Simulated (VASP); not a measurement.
A run of VASP 6.6.1:

File POSCAR:

```
CaSe
1.0
    3.6347849189      0.0000000000      0.0000000000
    0.0000000000      3.6347849189      0.0000000000
    0.0000000000      0.0000000000      3.6347849189
Ca Se
1 1
Direct
    0.0000000000      0.0000000000      0.0000000000
    0.5000000000      0.5000000000      0.5000000000
```

File INCAR.step1:

```
ALGO = Normal
EDIFF = 1E-5
ENCUT = 520
GGA = PE
ISIF = 2
ISMEAR = 1
LASPH = True
LCHARG = False
LREAL = False
LWAVE = True
NBANDS = 15
NELM = 60
PREC = Accurate
SIGMA = 0.5
```

Contents of INCAR.step2:

```
ALGO = Normal
EDIFF = 1E-6
ENCUT = 520
GGA = PE
HFSCREEN = 0.2079
ISIF = 2
ISMEAR = 1
ISTART = 1
LASPH = True
LCHARG = False
LHFCALC = True
LREAL = False
LWAVE = False
NBANDS = 15
NELM = 60
PREC = Accurate
PRECFOCK = Normal
SIGMA = 0.5
```

The input KPOINTS:

```
k-points
0
Gamma
  4 4 4
```

Potentials or basis: VASP PAW PBE potentials, release 64 (Ca_sv, Se).

Run with:

```console
$ cat potpaw_PBE.64/Ca_sv/POTCAR potpaw_PBE.64/Se/POTCAR > POTCAR
$ cp INCAR.step1 INCAR
$ mpirun -np 1 vasp_std > vasp.out
$ cp INCAR.step2 INCAR
$ mpirun -np 1 vasp_std > vasp.out
```

Hardware: 1 thread of Intel(R) Xeon(R) Platinum 8559C (Emerald Rapids), with other jobs on the host.

Problem. Estimate the wall time of this run.

Solution. Run time: 7.6 min on 1 thread of Intel(R) Xeon(R) Platinum 8559C (Emerald Rapids), with other jobs on the host, peak memory 0.27 GiB. Counts: k points 10.
